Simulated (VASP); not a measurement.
# Te2W in VASP: notebook

Runs on Te2W. Level: PBE+D3(BJ). Tasks: single point.

Everything below comes from runs of VASP 6.6.1. Logs are shortened: lines on timing, memory, paths and dates and some standing lists are left out, and cuts for length are marked.

### 1 The cell of the first run

The cell holds a slab with vacuum, 3 atoms: a = 3.334 Å, b = 3.334 Å, c = 32.000 Å, α = 90.00°, β = 90.00°, γ = 120.00°.

### 2 Single point, PBE+D3(BJ)

File INCAR:

```
PREC = Accurate
ENCUT = 400
EDIFF = 1E-6
ISMEAR = 0
SIGMA = 0.02
LREAL = F
LASPH = T
NELM = 120
ALGO = Normal
ISIF = 2
LWAVE = F
LCHARG = T
LDIPOL = T
IDIPOL = 3
DIPOL = 0.5 0.5 0.500
GGA = PE
IVDW = 12
LELF = T
LVHAR = T
LVACPOTAV = T
NBANDS = 20
GGA_COMPAT = F
NELMDL = -8
```

File KPOINTS:

```
Automatic mesh
0
Gamma
  9 9 1
```

File POSCAR:

```
Te2W
1.0
    3.3340000000      0.0000000000      0.0000000000
   -1.6670000000      2.8873286962      0.0000000000
    0.0000000000      0.0000000000     32.0000000000
W Te
1 2
Direct
    0.0000000000      0.0000000000      0.5000000000
    0.3333333333      0.6666666667      0.5570000000
    0.3333333333      0.6666666667      0.4430000000
```

Potentials or basis: VASP PAW PBE potentials, release 64 (W_sv, Te).

Command:

```sh
cat potpaw_PBE.64/W_sv/POTCAR potpaw_PBE.64/Te/POTCAR > POTCAR
mpirun -np 1 vasp_std > vasp.out
```

OUTCAR:

```text
PREC = Accurate
   ENCUT = 400
   EDIFF = 1E-6
   ISMEAR = 0
   LREAL = F
   LASPH = T
   NELM = 120
   ISIF = 2
   GGA = PE
   IVDW = 12
   NELMDL = -8
 IVDW          = 12

 ion  position               nearest neighbor table
   1  0.000  0.000  0.500-   2 2.65   3 2.65   2 2.65   3 2.65   2 2.65   3 2.65
   2  0.333  0.667  0.557-   1 2.65   1 2.65   1 2.65   3 3.65
   3  0.333  0.667  0.443-   1 2.65   1 2.65   1 2.65   2 3.65

  LATTYP: Found a hexagonal cell.
 ALAT       =     3.3340000000
 C/A-ratio  =     9.5980803839

  Lattice vectors:

 A1 = (   3.3340000000,   0.0000000000,   0.0000000000)
 A2 = (  -1.6670000000,   2.8873286962,   0.0000000000)
 A3 = (   0.0000000000,   0.0000000000,  32.0000000000)

Analysis of symmetry for initial positions (statically):
=====================================================================
 Subroutine PRICEL returns:
 Original cell was already a primitive cell.

 Routine SETGRP: Setting up the symmetry group for a
 hexagonal supercell.

 Subroutine GETGRP returns: Found 12 space group operations
 (whereof 12 operations were pure point group operations)
 out of a pool of 24 trial point group operations.

The static configuration has the point symmetry D_3h.

Analysis of symmetry for dynamics (positions and initial velocities):
=====================================================================
 Subroutine PRICEL returns:
 Original cell was already a primitive cell.

 Routine SETGRP: Setting up the symmetry group for a
 hexagonal supercell.

 Subroutine GETGRP returns: Found 12 space group operations
 (whereof 12 operations were pure point group operations)
 out of a pool of 24 trial point group operations.

The dynamic configuration has the point symmetry D_3h.

 Subroutine INISYM returns: Found 12 space group operations
 (whereof 12 operations are pure point group operations),
 and found     1 'primitive' translations

----------------------------------------------------------------------------------------

                                     Primitive cell

  volume of cell :     308.0433

  direct lattice vectors                    reciprocal lattice vectors
     3.334000000  0.000000000  0.000000000     0.299940012  0.173170447  0.000000000
    -1.667000000  2.887328696  0.000000000     0.000000000  0.346340893  0.000000000
     0.000000000  0.000000000 32.000000000     0.000000000  0.000000000  0.031250000

  length of vectors
     3.334000000  3.334000000 32.000000000     0.346340893  0.346340893  0.031250000

  position of ions in fractional coordinates (direct lattice)
     0.000000000  0.000000000  0.500000000
     0.333333333  0.666666667  0.557000000
     0.333333333  0.666666667  0.443000000

  ion indices of the primitive-cell ions
   primitive index   ion index
                 1           1
                 2           2
                 3           3

----------------------------------------------------------------------------------------

 KPOINTS: Automatic mesh

Automatic generation of k-mesh.
 Grid dimensions read from file:
 generate k-points for:    9    9    1

 Generating k-lattice:

  Cartesian coordinates                     Fractional coordinates (reciprocal lattice)
     0.033326668  0.019241161  0.000000000     0.111111111 -0.000000000  0.000000000
     0.000000000  0.038482321  0.000000000     0.000000000  0.111111111  0.000000000
     0.000000000  0.000000000  0.031250000     0.000000000  0.000000000  1.000000000

  Length of vectors
     0.038482321  0.038482321  0.031250000

  Shift w.r.t. Gamma in fractional coordinates (k-lattice)
     0.000000000  0.000000000  0.000000000

 Subroutine IBZKPT returns following result:
 ===========================================

 Found     12 irreducible k-points:

 Following reciprocal coordinates:
            Coordinates               Weight
  0.000000  0.000000  0.000000      1.000000
  0.111111 -0.000000  0.000000      6.000000
  0.222222  0.000000  0.000000      6.000000
  0.333333  0.000000  0.000000      6.000000
  0.444444  0.000000  0.000000      6.000000
  0.111111  0.111111  0.000000      6.000000
  0.222222  0.111111  0.000000     12.000000
  0.333333  0.111111  0.000000     12.000000
  0.444444  0.111111  0.000000      6.000000
  0.222222  0.222222  0.000000      6.000000
  0.333333  0.222222  0.000000     12.000000
  0.333333  0.333333  0.000000      2.000000
   k-points           NKPTS =     12   k-points in BZ     NKDIM =     12   number of bands    NBANDS=     20
   number of dos      NEDOS =    301   number of ions     NIONS =      3
   total plane-waves  NPLWV = 120960
   dimension x,y,z NGX =    24 NGY =   24 NGZ =  210
   dimension x,y,z NGXF=    48 NGYF=   48 NGZF=  420
   ions per type =               1   2
   NGX,Y,Z   is equivalent  to a cutoff of  11.97, 11.97, 10.91 a.u.
   NGXF,Y,Z  is equivalent  to a cutoff of  23.93, 23.93, 21.82 a.u.
 SYSTEM =  unknown system
   PREC   = accura    normal or accurate (medium, high low for compatibility)
   ISTART =      0    job   : 0-new  1-cont  2-samecut
   ICHARG =      2    charge: 1-file 2-atom 10-const
   ISPIN  =      1    spin polarized calculation?
   LNONCOLLINEAR =      F non collinear calculations
   LSORBIT =      F    spin-orbit coupling
   LASPH  =      T    aspherical Exc in radial PAW
   ENCUT  =  400.0 eV  29.40 Ry    5.42 a.u.   5.44  5.44 52.18*2*pi/ulx,y,z
   NELM   =    120;   NELMIN=  2; NELMDL= -8     # of ELM steps
   EDIFF  = 0.1E-05   stopping-criterion for ELM
   LREAL  =      F    real-space projection
   EDIFFG = 0.1E-04   stopping-criterion for IOM
   NSW    =      0    number of steps for IOM
   IBRION =     -1    ionic relax: 0-MD 1-quasi-New 2-CG
   NFREE  =      0    steps in history (QN), initial steepest desc. (CG)
   ISIF   =      2    stress and relaxation
   ISYM   =      2    0-nonsym 1-usesym 2-fastsym
   POTIM  = 0.5000    time-step for ionic-motion
   TEBEG  =    0.0;   TEEND  =   0.0 temperature during run
   PSTRESS=    0.0 pullay stress
   NELECT =      26.0000    total number of electrons
   NUPDOWN=      -1.0000    fix difference up-down
   EMIN   =  10.00;   EMAX   =-10.00  energy-range for DOS
   EFERMI =   0.00;   METHOD = LEGACY
   ISMEAR =     0;   SIGMA  =   0.02  broadening in eV -4-tet -1-fermi 0-gaus
   EFERMI_NEDOS =   21; number of points for ismear=-14 and -15
   IALGO  =     38    algorithm
   IMIX   =      4    mixing-type and parameters
     AMIX     =   0.40;   BMIX     =  1.00
     AMIX_MAG =   1.60;   BMIX_MAG =  1.00
  volume/ion in A,a.u.               =     102.68       692.93
  Fermi-wavevector in a.u.,A,eV,Ry     =   0.718117  1.357045  7.016420  0.515692
  Thomas-Fermi vector in A             =   1.806973
   LORBIT       =      0    0 simple, 1 ext, 2 COOP (PROOUT), +10 PAW based schemes
   GGA     = PE    functional components
   LHFCALC =     F    Hartree Fock is set to
   AEXX    =    0.0000 exact exchange contribution
   IVDW    =    12    specifies the selected vdW correction
   LEPSILON=     F    determine dielectric tensor
   LRPA    =     F    only Hartree local field effects (RPA)
 non-spin polarized calculation
 Gauss-broadening in eV      SIGMA  =   0.02
  energy-cutoff  :      400.00
  volume of cell :      308.04
 maximum number of plane-waves:      5697
 NGX is ok and might be reduce to    24
   NGX = 11   NGY = 11   NGZ =105

 dipolmoment           0.000000      0.000000      0.000000 electrons x Angstroem

 number of electron      26.0000000 magnetization

 dipolmoment           0.000000      0.000000     -0.000000 electrons x Angstroem

 Free energy of the ion-electron system (eV)
  ---------------------------------------------------
  ext. energy  EPLUGINS =         0.00000000
  ---------------------------------------------------
  free energy    TOTEN  =       -18.99530706 eV

  energy without entropy =      -18.99530706  energy(sigma->0) =      -18.99530706

 E-fermi :  -1.4454     XC(G=0):  -2.8068

 val. band max:       -1.5864959851   @ k =   0.3333   0.3333   0.0000
 cond. band min:      -0.1932634384   @ k =   0.2222   0.1111   0.0000
 fundamental gap:      1.3932325467
 Fermi energy:        -1.4454276864

 k-point     1 :       0.0000    0.0000    0.0000
  band No.  band energies     occupation
      1     -75.1796      2.00000
      2     -39.5596      2.00000
      3     -39.3429      2.00000
      4     -39.3429      2.00000
      5     -15.4218      2.00000
      6     -14.1732      2.00000
[... 12 lines left out ...]
     19       2.7010      0.00000
     20       3.0854      0.00000

 k-point     2 :       0.1111   -0.0000    0.0000
  band No.  band energies     occupation
      1     -75.1786      2.00000
      2     -39.5545      2.00000
      3     -39.3671      2.00000
      4     -39.3485      2.00000
      5     -15.1972      2.00000
      6     -14.0224      2.00000
[... 12 lines left out ...]
     19       2.8036      0.00000
     20       3.3133      0.00000

 k-point     3 :       0.2222    0.0000    0.0000
  band No.  band energies     occupation
      1     -75.1760      2.00000
      2     -39.5417      2.00000
      3     -39.4280      2.00000
      4     -39.3629      2.00000
      5     -14.5531      2.00000
      6     -13.5905      2.00000
[... 12 lines left out ...]
     19       3.4969      0.00000
     20       3.9662      0.00000

 k-point     4 :       0.3333    0.0000    0.0000
  band No.  band energies     occupation
      1     -75.1730      2.00000
      2     -39.5271      2.00000
      3     -39.4965      2.00000
      4     -39.3791      2.00000
      5     -13.6015      2.00000
      6     -12.9667      2.00000
[... 12 lines left out ...]
     19       4.3135      0.00000
     20       4.3754      0.00000

 k-point     5 :       0.4444    0.0000    0.0000
  band No.  band energies     occupation
      1     -75.1711      2.00000
      2     -39.5406      2.00000
      3     -39.5175      2.00000
      4     -39.3897      2.00000
      5     -12.6911      2.00000
      6     -12.4171      2.00000
[... 12 lines left out ...]
     19       4.2678      0.00000
     20       4.8765      0.00000

 k-point     6 :       0.1111    0.1111    0.0000
  band No.  band energies     occupation
      1     -75.1767      2.00000
      2     -39.5456      2.00000
      3     -39.4076      2.00000
      4     -39.3607      2.00000
      5     -14.7622      2.00000
      6     -13.7303      2.00000
[... 12 lines left out ...]
     19       3.3352      0.00000
     20       3.7561      0.00000

 k-point     7 :       0.2222    0.1111    0.0000
  band No.  band energies     occupation
      1     -75.1740      2.00000
      2     -39.5318      2.00000
      3     -39.4672      2.00000
      4     -39.3810      2.00000
      5     -13.9569      2.00000
      6     -13.1943      2.00000
[... 12 lines left out ...]
     19       4.1921      0.00000
     20       4.6280      0.00000

 k-point     8 :       0.3333    0.1111    0.0000
  band No.  band energies     occupation
      1     -75.1715      2.00000
      2     -39.5198      2.00000
      3     -39.5189      2.00000
      4     -39.3990      2.00000
      5     -12.9774      2.00000
      6     -12.5719      2.00000
[... 12 lines left out ...]
     19       4.7451      0.00000
     20       4.9880      0.00000

 k-point     9 :       0.4444    0.1111    0.0000
  band No.  band energies     occupation
      1     -75.1706      2.00000
      2     -39.5391      2.00000
      3     -39.5150      2.00000
      4     -39.4061      2.00000
      5     -12.4270      2.00000
      6     -12.2539      2.00000
[... 12 lines left out ...]
     19       5.3720      0.00000
     20       5.6250      0.00000

 k-point    10 :       0.2222    0.2222    0.0000
  band No.  band energies     occupation
      1     -75.1717      2.00000
      2     -39.5206      2.00000
      3     -39.5004      2.00000
      4     -39.4127      2.00000
      5     -13.0955      2.00000
      6     -12.6346      2.00000
[... 12 lines left out ...]
     19       4.7062      0.00000
     20       5.1413      0.00000

 k-point    11 :       0.3333    0.2222    0.0000
  band No.  band energies     occupation
      1     -75.1703      2.00000
      2     -39.5163      2.00000
      3     -39.5133      2.00000
      4     -39.4390      2.00000
      5     -12.3205      2.00000
      6     -12.1593      2.00000
[... 12 lines left out ...]
     19       4.8650      0.00000
     20       5.5523      0.00000

 k-point    12 :       0.3333    0.3333    0.0000
  band No.  band energies     occupation
      1     -75.1697      2.00000
      2     -39.5108      2.00000
      3     -39.4954      2.00000
      4     -39.4747      2.00000
      5     -12.0261      2.00000
      6     -11.9723      2.00000
[... 12 lines left out ...]
     19       3.9600      0.00000
     20       5.5718      0.00000

------------------------ aborting loop because EDIFF is reached ----------------------------------------

 vacuum level on the upper side and lower side of the slab       (xc-potential included)        -0.162        -0.162

 Edisp (eV)   -1.29493

 E8    (eV) :    -0.6466

  FORCE on cell =-STRESS in cart. coord.  units (eV):
  Direction    XX          YY          ZZ          XY          YZ          ZX
  --------------------------------------------------------------------------------------
  -------------------------------------------------------------------------------------
  Total       5.97099     5.97099     4.50820     0.00000     0.00000    -0.00000
  in kB      31.05595    31.05595    23.44778     0.00000     0.00000    -0.00000
  external pressure =       28.52 kB  Pullay stress =        0.00 kB

 VOLUME and BASIS-vectors are now :
 -----------------------------------------------------------------------------
  energy-cutoff  :      400.00
  volume of cell :      308.04
      direct lattice vectors                 reciprocal lattice vectors
     3.334000000  0.000000000  0.000000000     0.299940012  0.173170447  0.000000000
    -1.667000000  2.887328696  0.000000000     0.000000000  0.346340893  0.000000000
     0.000000000  0.000000000 32.000000000     0.000000000  0.000000000  0.031250000

 POSITION                                       TOTAL-FORCE (eV/Angst)
 -----------------------------------------------------------------------------------
      0.00000      0.00000     16.00000        -0.000000      0.000000      0.000000
     -0.00000      1.92489     17.82400         0.000000     -0.000000      1.241428
     -0.00000      1.92489     14.17600         0.000000     -0.000000     -1.241428
 -----------------------------------------------------------------------------------
    total drift:                                0.000000     -0.000000     -0.000000

  FREE ENERGIE OF THE ION-ELECTRON SYSTEM (eV)
  ---------------------------------------------------
  free  energy   TOTEN  =       -20.2902335674 eV

  energy  without entropy=      -20.2902335674  energy(sigma->0) =      -20.29023357

 vacuum level on the upper side and lower side of the slab         3.044         3.044
```

It took 1.9 min on 1 thread of Intel Xeon 8481C, shared host; peak memory 0.36 GiB.

What came out:

- Free energy: -20.2902 eV
- Largest force: 1.241 eV/Å
- Band gap on the k mesh: 1.39 eV (least direct gap 1.75 eV)
- Dispersion energy per atom: -0.432 eV
- Ionisation potential of the upper face: 4.63 eV

Forces on the atoms (eV/Å):
```
W    0.000  0.000  0.000
Te   0.000  0.000  1.241
Te   0.000  0.000 -1.241
```

Caveat: spin-orbit coupling is left out, which moves the levels of the heavy elements.

### 3 Single point, PBE+D3(BJ)

This run uses another cell than the first one.

File INCAR:

```
  PREC = Accurate
  ENCUT = 400
  EDIFF = 1E-6
  ISMEAR = 0
  SIGMA = 0.02
  LREAL = False
  LASPH = True
  NELM = 120
  ALGO = Normal
  ISIF = 2
  LWAVE = False
  LCHARG = True
  LDIPOL = True
  IDIPOL = 3
  DIPOL = 0.5 0.5 0.500
  GGA = PE
  IVDW = 12
  LELF = True
  LVHAR = True
  LVACPOTAV = True
  NBANDS = 20
  GGA_COMPAT = False
  NELMDL = -8
```

KPOINTS is that of step 2.

File POSCAR:

```
Te2W
1.0
    3.6270000000      0.0000000000      0.0000000000
   -1.8135000000      3.1410741395      0.0000000000
    0.0000000000      0.0000000000     32.0000000000
W Te
1 2
Direct
    0.0000000000      0.0000000000      0.5000000000
    0.3333333333      0.6666666667      0.5570000000
    0.3333333333      0.6666666667      0.4430000000
```

Potentials or basis: VASP PAW PBE potentials, release 64 (W_sv, Te).

Command:

```sh
cat potpaw_PBE.64/W_sv/POTCAR potpaw_PBE.64/Te/POTCAR > POTCAR
mpirun -np 1 vasp_std > vasp.out
```

Run time: 87 s. Hardware: 1 thread of Intel Xeon 8481C, shared host; peak memory 0.35 GiB.

It converged, with:

```yaml
Free_energy: -20.4817 eV
Largest_force: 0.602 eV/Å
Band_gap_on_the_k_mesh: 0.93 eV
Dispersion_energy_per_atom: -0.363 eV
```

Forces in eV/Å, atoms in the order of the input:
```
W    0.000  0.000  0.000
Te   0.000  0.000 -0.602
Te   0.000  0.000  0.602
```

Levels at points of the mesh, in eV from the valence-band top:
| k point | band 10 | band 11 | band 12 | band 13 | band 14 | band 15 | band 16 | band 17 |
| --- | --- | --- | --- | --- | --- | --- | --- | --- |
| (0.00, 0.00, 0.00) | -1.81 | -0.95 | -0.95 | -0.40 | 2.81 | 2.81 | 3.05 | 3.05 |

Caveat: spin-orbit coupling is left out, which moves the levels of the heavy elements.

### 4 Single point, PBE+D3(BJ)

This run uses another cell than the first one.

File INCAR:

```
  PREC = Accurate
  ENCUT = 400
  EDIFF = 1E-6
  ISMEAR = 0
  SIGMA = 0.02
  LREAL = F
  LASPH = T
  NELM = 120
  ALGO = Normal
  ISIF = 2
  LWAVE = F
  LCHARG = F
  LDIPOL = T
  IDIPOL = 3
  DIPOL = 0.5 0.5 0.500
  GGA = PE
  IVDW = 12
  NBANDS = 20
  GGA_COMPAT = F
  NELMDL = -8
```

KPOINTS is that of step 3.

File POSCAR:

```
Te2W
1.0
    3.5680000000      0.0000000000      0.0000000000
   -1.7840000000      3.0899786407      0.0000000000
    0.0000000000      0.0000000000     32.0000000000
W Te
1 2
Direct
    0.0000000000      0.0000000000      0.5000000000
    0.3333333333      0.6666666667      0.5594687500
    0.3333333333      0.6666666667      0.4405312500
```

Command:

```sh
cat potpaw_PBE.64/W_sv/POTCAR potpaw_PBE.64/Te/POTCAR > POTCAR
mpirun -np 1 vasp_std > vasp.out
```

Wall time 1.7 min (1 thread of Intel Xeon 8481C, shared host); peak memory 0.35 GiB.

The run converged. Its results:

```
Free energy                : -20.4304 eV
Largest force              : 1.283 eV/Å
Band gap on the k mesh     : 1.17 eV
Dispersion energy per atom : -0.369 eV
```

Forces on the atoms (eV/Å):
```
W    0.000  0.000  0.000
Te   0.000  0.000 -1.283
Te   0.000  0.000  1.283
```

Levels at points of the mesh, in eV from the valence-band top:
```tsv
k point	band 9	band 10	band 11	band 12	band 13	band 14	band 15	band 16	band 17	band 18
(0.00, 0.00, 0.00)	-1.53	-1.53	-0.73	-0.73	-0.69	2.89	2.89	3.04	3.04	3.68
```

Caveat: spin-orbit coupling is left out, which moves the levels of the heavy elements.

### 5 Summary

```tsv
cell	gap on the mesh (eV)	largest force (eV/Å)
a = 3.334, b = 3.334, c = 32.000 Å, angles 90.0, 90.0, 120.0°, 3 atoms, atomic positions A	1.39	1.24
a = 3.627, b = 3.627, c = 32.000 Å, angles 90.0, 90.0, 120.0°, 3 atoms, atomic positions A	0.93	0.60
a = 3.568, b = 3.568, c = 32.000 Å, angles 90.0, 90.0, 120.0°, 3 atoms, atomic positions B	1.17	1.28
```

Alike in all rows: task single point; level PBE+D3(BJ); potentials or basis VASP PAW PBE potentials, release 64 (W_sv, Te); no spin polarisation; k mesh 9 × 9 × 1; cutoff (eV) 400; smearing gaussian 0.02 eV.

Caveats: spin-orbit coupling is left out, which moves the levels of the heavy elements.

Total energies depend on the potentials used, so only differences within one code and one set of settings carry meaning.
